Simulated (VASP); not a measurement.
Wanted: the native input for a VASP 6.6.1 run.

- Task: single point
- Functional: HSE06
- Potentials or basis: VASP PAW PBE potentials, release 64 (Hg, Te)
- Cutoff: 520 eV
- k mesh: 4 × 4 × 4
- Occupations: fermi-dirac, width 0.02 eV
- Spin: no spin polarisation
- Dipole correction: no
- Grid for exact exchange (PRECFOCK): Normal
- Further INCAR settings: ALGO = Normal; EDIFF = 1e-06; NBANDS = 16
- Share of exact exchange: 0.25
- Screening parameter: 0.2079 1/Å

Crystal: HgTe.

```
Hg Te
1.0
     0.00000    3.29333    3.29333
     3.29333    0.00000    3.29333
     3.29333    3.29333    0.00000
Hg Te
1 1
Direct
  0.00000 0.00000 0.00000
  0.25000 0.25000 0.25000
```

The input as run:

POSCAR

```
HgTe
1.0
    0.0000000000      3.2933297242      3.2933297242
    3.2933297242      0.0000000000      3.2933297242
    3.2933297242      3.2933297242      0.0000000000
Hg Te
1 1
Direct
    0.0000000000      0.0000000000      0.0000000000
    0.2500000000      0.2500000000      0.2500000000
```

INCAR.step1

```
SYSTEM = HgTe
  PREC = Accurate
  ENCUT = 520
  EDIFF = 1E-5
  ISMEAR = -1
  SIGMA = 0.02
  LREAL = .FALSE.
  LASPH = .TRUE.
  NELM = 100
  ALGO = Normal
  ISIF = 2
  LWAVE = .TRUE.
  GGA = PE
  NBANDS = 16
```

INCAR.step2

```
SYSTEM = HgTe
  PREC = Accurate
  ENCUT = 520
  EDIFF = 1E-6
  ISMEAR = -1
  SIGMA = 0.02
  LREAL = .FALSE.
  LASPH = .TRUE.
  NELM = 100
  ALGO = Normal
  ISIF = 2
  LWAVE = .FALSE.
  LCHARG = .TRUE.
  GGA = PE
  LHFCALC = .TRUE.
  HFSCREEN = 0.2079
  PRECFOCK = Normal
  LELF = .TRUE.
  LVHAR = .TRUE.
  ISTART = 1
  NBANDS = 16
```

KPOINTS

```
Automatic mesh
0
G
  4 4 4
  0 0 0
```

Potentials or basis: VASP PAW PBE potentials, release 64 (Hg, Te).

Run with:

```console
$ cat potpaw_PBE.64/Hg/POTCAR potpaw_PBE.64/Te/POTCAR > POTCAR
$ cp INCAR.step1 INCAR
$ mpirun -np 1 vasp_std > vasp.out
$ cp INCAR.step2 INCAR
$ mpirun -np 1 vasp_std > vasp.out
```

Results of the run:

```json
{"Pressure": "-0.1 GPa", "Band gap on the k mesh": "zero (filled and empty bands touch)"}
```

Caveat: the k points lie up to 0.41 Å⁻¹ apart; the PAW data sets were made with another functional, which shifts forces and pressure a little; spin-orbit coupling is left out, which moves the levels of the heavy elements.

It took 15 min on 1 thread of Oxide Virtual Turin-like Processor, with other jobs on the host, peak memory 0.28 GiB.
